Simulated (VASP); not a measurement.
# MgSe: single point with PBE

Crystal: MgSe.

```
CELL_PARAMETERS angstrom
3.69122 0.00000 0.00000
0.00000 3.69122 0.00000
0.00000 0.00000 5.36247
ATOMIC_POSITIONS crystal
Mg 0.00000 0.00000 0.50000
Se 0.50000 0.50000 0.50000
```

```json
{
 "Program": "VASP 6.6.1",
 "Task": "single point",
 "Functional": "PBE",
 "Potentials or basis": "VASP PAW PBE potentials, release 64 (Mg, Se)",
 "Cutoff": "600 eV",
 "k mesh": "4 × 4 × 3",
 "Occupations": "gaussian, width 0.15 eV",
 "Spin": "no spin polarisation",
 "Dipole correction": "no",
 "Further INCAR settings": "ALGO = Normal; EDIFF = 1e-06; NBANDS = 11"
}
```

| Item | Value |
| --- | --- |
| Pressure | 0.2 GPa |
| Band gap on the k mesh | 1.41 eV, direct |

Stress tensor (GPa, compression positive):
```
0.12 0.00 0.00
0.00 0.12 0.00
0.00 0.00 0.22
```

Levels at points of the mesh, in eV from the valence-band top:
```csv
k point,band 2,band 3,band 4,band 5,band 6,band 7
"(0.00, 0.00, 0.00)",-1.62,-0.65,-0.65,1.63,4.88,5.34
"(0.50, 0.00, 0.00)",-4.42,-0.72,-0.16,4.17,4.92,5.23
"(0.50, 0.50, 0.00)",-3.34,-3.34,0.00,1.41,6.70,6.70
```

Wall time 14 s on 1 thread of Intel(R) Xeon(R) 6975P-C (Granite Rapids) (shared host), peak memory 0.19 GiB.

Caveat: the k points lie up to 0.43 Å⁻¹ apart. A k mesh can miss the band edges.
